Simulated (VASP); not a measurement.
# CoPdO2 (R-3m) in VASP: notebook

The runs below take CoPdO2 through single point, with PBE, PBEsol.

All numbers are computed with VASP 6.6.1; they aren't measurements. Logs are shortened: lines on timing, memory, paths and dates and some standing lists are left out, and cuts for length are marked.

## (1) The cell of the first run

The structure is trigonal, space group R-3m (No. 166). The conventional cell has a = 2.844 Å, b = 2.844 Å, c = 17.753 Å, α = 90.00°, β = 90.00°, γ = 120.00°. Within 2.6 Å of Pd (site symmetry -3m) lie 2 O at 2.00 Å. Within 2.5 Å of Co (site symmetry -3m) lie 6 O at 1.90 Å. O (site symmetry 3m) has 3 Co at 1.90 Å and 1 Pd at 2.00 Å and 3 O at 2.53 Å within 2.6 Å.

## (2) Single point, PBE, collinear spin, ferromagnetic start

File INCAR:

```
PREC     = Accurate       # precision mode
ENCUT    = 520            # plane-wave cutoff, eV
EDIFF    = 1E-7           # SCF threshold, eV
ISMEAR   = -1             # smearing method
SIGMA    = 0.05           # smearing width, eV
LREAL    = F              # projectors in reciprocal space
LASPH    = T              # aspherical terms in the spheres
NELM     = 150            # most SCF steps
ALGO     = Normal         # electronic algorithm
ISIF     = 2              # what is computed and relaxed
LWAVE    = F              # write WAVECAR
LCHARG   = F              # write CHGCAR
ISPIN    = 2              # spin polarisation
MAGMOM   = 0 2 0 0        # initial moments
LORBIT   = 11             # projections on sites
LMAXMIX  = 4              # l up to which the mixer works
GGA      = PE             # functional
NBANDS   = 28             # bands
```

File KPOINTS:

```
Automatic mesh
0
Gamma
  11 11 11
```

File POSCAR:

```
CoPdO2
1.0
    1.4220809608      0.8210388255      5.9177853274
   -1.4220809608      0.8210388255      5.9177853274
    0.0000000000     -1.6420776510      5.9177853274
Pd Co O
1 1 2
Direct
    0.0000000000      0.0000000000      0.0000000000
    0.5000000000      0.5000000000      0.5000000000
    0.1124760000      0.1124760000      0.1124760000
    0.8875240000      0.8875240000      0.8875240000
```

Potentials or basis: VASP PAW PBE potentials, release 64 (Pd, Co, O).

Started as:

```sh
cat potpaw_PBE.64/Pd/POTCAR potpaw_PBE.64/Co/POTCAR potpaw_PBE.64/O/POTCAR > POTCAR
mpirun -np 1 vasp_std > vasp.out
```

OUTCAR:

```text
PREC = Accurate
   ENCUT = 520
   EDIFF = 1E-7
   ISMEAR = -1
   LREAL = F
   LASPH = T
   NELM = 150
   ISIF = 2
   ISPIN = 2
   LORBIT = 11
   GGA = PE

 ion  position               nearest neighbor table
   1  0.000  0.000  0.000-   3 2.00   4 2.00
   2  0.500  0.500  0.500-   3 1.90   4 1.90   3 1.90   3 1.90   4 1.90   4 1.90
   3  0.112  0.112  0.112-   2 1.90   2 1.90   2 1.90   1 2.00
   4  0.888  0.888  0.888-   2 1.90   2 1.90   2 1.90   1 2.00

  LATTYP: Found a trigonal (rhomboedric) cell.
 ALAT       =     6.1413843874
 COS(alpha) =     0.8927626487

  Lattice vectors:

 A1 = (   1.4220809608,   0.8210388255,   5.9177853274)
 A2 = (  -1.4220809608,   0.8210388255,   5.9177853274)
 A3 = (   0.0000000000,  -1.6420776510,   5.9177853274)

Analysis of symmetry for initial positions (statically):
=====================================================================
 Subroutine PRICEL returns:
 Original cell was already a primitive cell.

 Routine SETGRP: Setting up the symmetry group for a
 trigonal (rhombohedral) supercell.

 Subroutine GETGRP returns: Found 12 space group operations
 (whereof 12 operations were pure point group operations)
 out of a pool of 12 trial point group operations.

The static configuration has the point symmetry D_3d.

Analysis of symmetry for dynamics (positions and initial velocities):
=====================================================================
 Subroutine PRICEL returns:
 Original cell was already a primitive cell.

 Routine SETGRP: Setting up the symmetry group for a
 trigonal (rhombohedral) supercell.

 Subroutine GETGRP returns: Found 12 space group operations
 (whereof 12 operations were pure point group operations)
 out of a pool of 12 trial point group operations.

The dynamic configuration has the point symmetry D_3d.

Analysis of structural, dynamic, and magnetic symmetry:
=====================================================================
 Subroutine PRICEL returns:
 Original cell was already a primitive cell.

 Routine SETGRP: Setting up the symmetry group for a
 trigonal (rhombohedral) supercell.

 Subroutine GETGRP returns: Found 12 space group operations
 (whereof 12 operations were pure point group operations)
 out of a pool of 12 trial point group operations.

The overall configuration has the point symmetry D_3d.

 Subroutine INISYM returns: Found 12 space group operations
 (whereof 12 operations are pure point group operations),
 and found     1 'primitive' translations

----------------------------------------------------------------------------------------

                                     Primitive cell

  volume of cell :      41.4571

  direct lattice vectors                    reciprocal lattice vectors
     1.422080961  0.821038825  5.917785327     0.351597422  0.202994866  0.056327378
    -1.422080961  0.821038825  5.917785327    -0.351597422  0.202994866  0.056327378
     0.000000000 -1.642077651  5.917785327     0.000000000 -0.405989733  0.056327378

  length of vectors
     6.141384387  6.141384387  6.141384387     0.409878563  0.409878563  0.409878563

  position of ions in fractional coordinates (direct lattice)
     0.000000000  0.000000000  0.000000000
     0.500000000  0.500000000  0.500000000
     0.112476000  0.112476000  0.112476000
     0.887524000  0.887524000  0.887524000

  ion indices of the primitive-cell ions
   primitive index   ion index
                 1           1
                 2           2
                 3           3
                 4           4

----------------------------------------------------------------------------------------

 KPOINTS: Automatic mesh

Automatic generation of k-mesh.
 Grid dimensions read from file:
 generate k-points for:   11   11   11

 Generating k-lattice:

  Cartesian coordinates                     Fractional coordinates (reciprocal lattice)
     0.031963402  0.018454079  0.005120671     0.090909091  0.000000000  0.000000000
    -0.031963402  0.018454079  0.005120671     0.000000000  0.090909091  0.000000000
     0.000000000 -0.036908158  0.005120671     0.000000000  0.000000000  0.090909091

  Length of vectors
     0.037261688  0.037261688  0.037261688

  Shift w.r.t. Gamma in fractional coordinates (k-lattice)
     0.000000000  0.000000000  0.000000000

 Subroutine IBZKPT returns following result:
 ===========================================

 Found    146 irreducible k-points:

 Following reciprocal coordinates:
            Coordinates               Weight
  0.000000  0.000000  0.000000      1.000000
  0.090909  0.000000  0.000000      6.000000
  0.181818  0.000000  0.000000      6.000000
  0.272727  0.000000  0.000000      6.000000
  0.363636  0.000000  0.000000      6.000000
  0.454545 -0.000000  0.000000      6.000000
[... 16 lines left out ...]
 -0.272727  0.181818 -0.000000     12.000000
 -0.181818  0.181818  0.000000      6.000000
 [... further k-points ...]
   k-points           NKPTS =    146   k-points in BZ     NKDIM =    146   number of bands    NBANDS=     28
   number of dos      NEDOS =    301   number of ions     NIONS =      4
   total plane-waves  NPLWV = 110592
   dimension x,y,z NGX =    48 NGY =   48 NGZ =   48
   dimension x,y,z NGXF=    96 NGYF=   96 NGZF=   96
   ions per type =               1   1   2
   NGX,Y,Z   is equivalent  to a cutoff of  12.99, 12.99, 12.99 a.u.
   NGXF,Y,Z  is equivalent  to a cutoff of  25.99, 25.99, 25.99 a.u.
 SYSTEM =  unknown system
   PREC   = accura    normal or accurate (medium, high low for compatibility)
   ISTART =      0    job   : 0-new  1-cont  2-samecut
   ICHARG =      2    charge: 1-file 2-atom 10-const
   ISPIN  =      2    spin polarized calculation?
   LNONCOLLINEAR =      F non collinear calculations
   LSORBIT =      F    spin-orbit coupling
   LASPH  =      T    aspherical Exc in radial PAW
   ENCUT  =  520.0 eV  38.22 Ry    6.18 a.u.  11.42 11.42 11.42*2*pi/ulx,y,z
   NELM   =    150;   NELMIN=  2; NELMDL= -5     # of ELM steps
   EDIFF  = 0.1E-06   stopping-criterion for ELM
   LREAL  =      F    real-space projection
   EDIFFG = 0.1E-05   stopping-criterion for IOM
   NSW    =      0    number of steps for IOM
   IBRION =     -1    ionic relax: 0-MD 1-quasi-New 2-CG
   NFREE  =      0    steps in history (QN), initial steepest desc. (CG)
   ISIF   =      2    stress and relaxation
   ISYM   =      2    0-nonsym 1-usesym 2-fastsym
   POTIM  = 0.5000    time-step for ionic-motion
   TEBEG  =    0.0;   TEEND  =   0.0 temperature during run
   PSTRESS=    0.0 pullay stress
   NELECT =      31.0000    total number of electrons
   NUPDOWN=      -1.0000    fix difference up-down
   EMIN   =  10.00;   EMAX   =-10.00  energy-range for DOS
   EFERMI =   0.00;   METHOD = LEGACY
   ISMEAR =    -1;   SIGMA  =   0.05  broadening in eV -4-tet -1-fermi 0-gaus
   EFERMI_NEDOS =   21; number of points for ismear=-14 and -15
   IALGO  =     38    algorithm
   IMIX   =      4    mixing-type and parameters
     AMIX     =   0.40;   BMIX     =  1.00
     AMIX_MAG =   1.60;   BMIX_MAG =  1.00
  volume/ion in A,a.u.               =      10.36        69.94
  Fermi-wavevector in a.u.,A,eV,Ry     =   1.485922  2.807985 30.041162  2.207963
  Thomas-Fermi vector in A             =   2.599273
   LORBIT       =     11    0 simple, 1 ext, 2 COOP (PROOUT), +10 PAW based schemes
   GGA     = PE    functional components
   LHFCALC =     F    Hartree Fock is set to
   AEXX    =    0.0000 exact exchange contribution
   IVDW    =     0    specifies the selected vdW correction
   LEPSILON=     F    determine dielectric tensor
   LRPA    =     F    only Hartree local field effects (RPA)
 spin polarized calculation
  energy-cutoff  :      520.00
  volume of cell :       41.46
 maximum number of plane-waves:      1138
 NGX is ok and might be reduce to    48

 number of electron      31.0000003 magnetization      -0.0001458

 number of electron      31.0000003 magnetization       0.0000138

 Free energy of the ion-electron system (eV)
  ---------------------------------------------------
  ext. energy  EPLUGINS =         0.00000000
  ---------------------------------------------------
  free energy    TOTEN  =       -25.60617243 eV

  energy without entropy =      -25.60386521  energy(sigma->0) =      -25.60501882

 E-fermi :   7.6318     XC(G=0): -12.4306

 val. band max:        7.4914740599   @ k =  -0.1818   0.1818   0.0000
 cond. band min:       7.8844267362   @ k =   0.4545   0.4545   0.0000
 fundamental gap:      0.3929526763
 Fermi energy:         7.6317739726

 spin component 1

 k-point     1 :       0.0000    0.0000    0.0000
  band No.  band energies     occupation
      1     -13.1981      1.00000
      2     -11.3138      1.00000
      3      -0.7780      1.00000
      4       1.6786      1.00000
      5       1.6786      1.00000
      6       2.7346      1.00000
[... 19 lines left out ...]
     26      27.0512      0.00000
     27      29.3793      0.00000
[... 667 lines left out ...]
      5       1.6956      1.00000
      6       2.1711      1.00000
[... 19 lines left out ...]
     26      25.7918      0.00000
     27      26.3733      0.00000

 [... further k-points ...]

 spin component 2

 k-point     1 :       0.0000    0.0000    0.0000
  band No.  band energies     occupation
      1     -13.1981      1.00000
      2     -11.3138      1.00000
      3      -0.7780      1.00000
      4       1.6786      1.00000
      5       1.6786      1.00000
      6       2.7346      1.00000
[... 19 lines left out ...]
     26      27.0512      0.00000
     27      29.3793      0.00000
[... 667 lines left out ...]
      5       1.6956      1.00000
      6       2.1711      1.00000
[... 19 lines left out ...]
     26      25.7918      0.00000
     27      26.3733      0.00000

 [... further k-points ...]

 [bands above 27 left out]

------------------------ aborting loop because EDIFF is reached ----------------------------------------

  FORCE on cell =-STRESS in cart. coord.  units (eV):
  Direction    XX          YY          ZZ          XY          YZ          ZX
  --------------------------------------------------------------------------------------
  -------------------------------------------------------------------------------------
  Total        0.7882549      0.7882549      1.0076806      0.0000000      0.0000000      0.0000000
  in kB       30.4634281     30.4634281     38.9435026      0.0000000      0.0000000      0.0000000
  external PRESSURE =      33.2901196 kB  Pullay stress =       0.0000000 kB

 VOLUME and BASIS-vectors are now :
 -----------------------------------------------------------------------------
  energy-cutoff  :      520.00
  volume of cell :       41.46
      direct lattice vectors                 reciprocal lattice vectors
     1.422080961  0.821038825  5.917785327     0.351597422  0.202994866  0.056327378
    -1.422080961  0.821038825  5.917785327    -0.351597422  0.202994866  0.056327378
     0.000000000 -1.642077651  5.917785327     0.000000000 -0.405989733  0.056327378

 POSITION                                       TOTAL-FORCE (eV/Angst)
 -----------------------------------------------------------------------------------
      0.00000      0.00000      0.00000         0.000000     -0.000000     -0.000000
      0.00000      0.00000      8.87668        -0.000000     -0.000000      0.000000
      0.00000      0.00000      1.99683         0.000000      0.000000      0.024880
      0.00000      0.00000     15.75653         0.000000     -0.000000     -0.024880
 -----------------------------------------------------------------------------------
    total drift:                                0.000000      0.000000     -0.000000

  FREE ENERGIE OF THE ION-ELECTRON SYSTEM (eV)
  ---------------------------------------------------
  free  energy   TOTEN  =       -25.6061724289 eV

  energy  without entropy=      -25.6038652098  energy(sigma->0) =      -25.60501882

 total charge

# of ion       s       p       d       tot
------------------------------------------
    1        0.478   0.467   8.452   9.396
    2        0.430   0.660   7.328   8.417
    3        1.559   3.442   0.000   5.001
    4        1.559   3.442   0.000   5.001
--------------------------------------------------
tot          4.026   8.010  15.780  27.816

 magnetization (x)

# of ion       s       p       d       tot
------------------------------------------
    1       -0.000  -0.000  -0.000  -0.000
    2        0.000   0.000   0.000   0.000
    3       -0.000  -0.000   0.000  -0.000
    4       -0.000  -0.000   0.000  -0.000
--------------------------------------------------
tot         -0.000  -0.000   0.000  -0.000
```

It took 51 min on 1 thread of AMD EPYC 7R43 (Zen 3), shared host; peak memory 0.55 GiB.

What came out:

```yaml
Free_energy: -25.6062 eV
Pressure: 3.3 GPa
Largest_force: 0.025 eV/Å
Net_moment: 0.00 μB per cell
Valence_electrons_inside_the_program's_atomic_spheres: Pd 9.40; Co 8.42; O 5.00
```

Forces on the atoms (eV/Å):
```
Pd   0.000  0.000  0.000
Co   0.000  0.000  0.000
O    0.000  0.000  0.025
O    0.000  0.000 -0.025
```

Caveat: the cell stands under pressure; the moments typed at the start vanished in this run; semilocal functionals often make such compounds metallic where correlation or magnetic order opens a gap, which also shifts bond lengths.

## (3) Single point, PBEsol, collinear spin, ferromagnetic start

This run uses another cell than the first one, of 10.58 Å³/atom.

File INCAR:

```
PREC = Accurate
ENCUT = 520
EDIFF = 1E-7
ISMEAR = -1
SIGMA = 0.05
LREAL = False
LASPH = True
NELM = 150
ALGO = Normal
ISIF = 2
LWAVE = False
LCHARG = False
ISPIN = 2
MAGMOM = 0 2 0 0
LORBIT = 11
LMAXMIX = 4
GGA = PS
NBANDS = 28
```

File KPOINTS:

```
regular mesh
0
Gamma
  11 11 11
```

File POSCAR:

```
CoPdO2
1.0
    1.4316899074      0.8265865534      5.9577715763
   -1.4316899074      0.8265865534      5.9577715763
    0.0000000000     -1.6531731068      5.9577715763
Pd Co O
1 1 2
Direct
    0.0000000000      0.0000000000      0.0000000000
    0.5000000000      0.5000000000      0.5000000000
    0.1124760000      0.1124760000      0.1124760000
    0.8875240000      0.8875240000      0.8875240000
```

Potentials or basis: VASP PAW PBE potentials, release 64 (Pd, Co, O).

Started as:

```sh
cat potpaw_PBE.64/Pd/POTCAR potpaw_PBE.64/Co/POTCAR potpaw_PBE.64/O/POTCAR > POTCAR
mpirun -np 1 vasp_std > vasp.out
```

Run time: 60 min. Hardware: 1 thread of AMD EPYC 7R43 (Zen 3), shared host; peak memory 0.54 GiB.

The run converged. Its results:

| Quantity | Value |
| --- | --- |
| Free energy | -27.7075 eV |
| Pressure | -10.7 GPa |
| Largest force | 0.194 eV/Å |
| Net moment | 0.00 μB per cell |
| Valence electrons inside the program's atomic spheres | Pd 9.34; Co 8.38; O 4.96 |

Forces on the atoms (eV/Å):
```
Pd   0.000  0.000  0.000
Co   0.000  0.000  0.000
O    0.000  0.000  0.194
O    0.000  0.000 -0.194
```

Stress tensor (GPa, compression positive):
```
-10.01   0.00   0.00
  0.00 -10.01   0.00
  0.00   0.00 -12.17
```

Levels at points of the mesh, in eV from the Fermi level:
Spin up:
```csv
k point,band 14,band 15,band 16,band 17,band 18,band 19
"(0.00, 0.00, 0.00)",-1.29,-1.29,-0.81,2.11,2.11,2.92
```
Spin down:
| k point | band 12 | band 13 | band 14 | band 15 | band 16 | band 17 | band 18 | band 19 | band 20 | band 21 |
| --- | --- | --- | --- | --- | --- | --- | --- | --- | --- | --- |
| (0.00, 0.00, 0.00) | -1.51 | -1.51 | -1.29 | -1.29 | -0.81 | 2.11 | 2.11 | 2.92 | 6.38 | 9.21 |

Caveat: the cell stands under tension; the moments typed at the start vanished in this run; the PAW data sets were made with another functional, which shifts forces and pressure a little; semilocal functionals often make such compounds metallic where correlation or magnetic order opens a gap, which also shifts bond lengths.
